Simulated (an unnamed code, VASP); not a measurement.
## BiSb in VASP and in the unnamed code

Contents of POSCAR:

```
BiSb
1.0
    3.9273790000      0.0000000000      0.0000000000
    0.0000000000      3.9273790000      0.0000000000
    0.0000000000      0.0000000000      3.9273790000
Bi Sb
1 1
Direct
    0.0000000000      0.0000000000      0.0000000000
    0.5000000000      0.5000000000      0.5000000000
```

INCAR.step1

```
  PREC = Accurate
  ENCUT = 550
  ISMEAR = -5
  SIGMA = 0.1
  LREAL = False
  LASPH = True
  NELM = 120
  NBANDS = 17
  GGA = PE
  ALGO = Normal
  EDIFF = 1E-5
  LWAVE = True
  LCHARG = False
  GGA_COMPAT = False
```

The input INCAR.step2:

```
  PREC = Accurate
  ENCUT = 550
  EDIFF = 1E-6
  ISMEAR = -5
  SIGMA = 0.1
  LREAL = False
  LASPH = True
  NELM = 120
  ALGO = Normal
  ISIF = 2
  LWAVE = False
  LCHARG = False
  METAGGA = R2SCAN
  LMIXTAU = True
  NBANDS = 17
  ISTART = 1
  GGA_COMPAT = False
```

KPOINTS

```
Automatic mesh
0
Gamma
  6 6 6
```

Input for the unnamed code:

```yaml
crystal:
  lattice:
    - [3.927379, 0.0, 0.0]
    - [0.0, 3.927379, 0.0]
    - [0.0, 0.0, 3.927379]
  atoms:
    - { symbol: Bi, position: [0.0, 0.0, 0.0] }
    - { symbol: Sb, position: [0.5, 0.5, 0.5] }
  symmetry: { tolerance: 0.0003 }
kpoints:
  mp_grid: { grid: [6, 6, 6], shift: [0, 0, 0] }
magnetization:
  spin_polarized: false
scf:
  occupations: { method: tetrahedron }
  initial_density: { chi_scale: 0.3 }
hamiltonian:
  pseudopotentials: { kind: paw }
  xc: r2scan
basis:
  ecutwfc: 500
output:
  forces: true
  stress: true
  eigenvalues: true
```

Alike in both runs: task single point; functional r2SCAN; k mesh 6 × 6 × 6; occupations tetrahedron; no spin polarisation.

|  | VASP | unnamed code |
| --- | --- | --- |
| version | VASP 6.6.1 | unnamed code |
| potentials or method | VASP PAW PBE potentials, release 64 (Bi_d, Sb) | PAW plane waves |
| plane-wave cutoff (eV) | 550 | 500 |
| valence electrons in the cell | 20 | 30 |

|  | VASP | unnamed code | unnamed code less VASP |
| --- | --- | --- | --- |
| gap on the k mesh at the Fermi level (eV) | none | none | - |
| pressure (GPa) | -1.4 | -1.4 | +0.01 |

VASP's potentials were made for PBE, not for r2SCAN. A gap of «none» marks a metal or a gap that the smearing closes. The functional is the same, so the differences come from potentials, cutoffs and numerics. VASP's potentials hold 20 valence electrons a cell and the unnamed code's 30, so a difference there can come from the potentials and not from the codes. The unnamed code's warnings: band table not solved further, tetrahedron derivatives may miss energy slope.

Neither program's run includes spin-orbit coupling.
